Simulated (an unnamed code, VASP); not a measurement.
**TePb2Se in VASP and in the unnamed code**

```
Pb Se Te
1.0
     4.39664    0.00000    0.00000
     0.00000    4.39664    0.00000
     0.00000    0.00000   25.52206
Pb Se Te
8 4 4
Direct
  0.00000 0.00000 0.00118
  0.50000 0.50000 0.12236
  0.00000 0.00000 0.24308
  0.50000 0.50000 0.36426
  0.00000 0.00000 0.48469
  0.50000 0.50000 0.62273
  0.00000 0.00000 0.74270
  0.50000 0.50000 0.88074
  0.50000 0.50000 0.00122
  0.00000 0.00000 0.12209
  0.50000 0.50000 0.24334
  0.00000 0.00000 0.36421
  0.50000 0.50000 0.49265
  0.00000 0.00000 0.61496
  0.50000 0.50000 0.75048
  0.00000 0.00000 0.87279
```

Alike in both runs: functional PBE; k mesh 6 × 6 × 1; occupations gaussian, width 0.03 eV; no spin polarisation.

The unnamed code relaxed the structure, and its values are those at the end. VASP's run is a single point on that final structure, the one shown.

```csv
,VASP,unnamed code
version,VASP 6.6.1,unnamed code
potentials or method,"VASP PAW PBE potentials, release 64 (Pb_d, Se, Te)","scalar-relativistic, plane waves, PAW"
plane-wave cutoff (eV),400,420
valence electrons in the cell,160,240
```

```csv
,VASP,unnamed code,unnamed code less VASP
gap on the k mesh at the Fermi level (eV),0.26,0.27,+0.002
least direct gap on the mesh (eV),0.26,0.27,+0.002
```

VASP's potentials hold 160 valence electrons a cell and the unnamed code's 240, so a difference there can come from the potentials and not from the codes.

Spin-orbit coupling is off throughout.

How long it took:

- unnamed code: 46 s of wall time on 4 threads of an Intel Xeon Platinum 8488C (Sapphire Rapids), started by `dft run input.yaml --threads 4 --pin off --max-ram 10240MiB --backend cpu --events-out ev --progress --plain --runs-dir out`.

Each run was timed once on a shared host, so it is rough. The unnamed code's time covers its whole relaxation, of 5 steps. The unnamed code was a development build. These times show the scale of the cost.
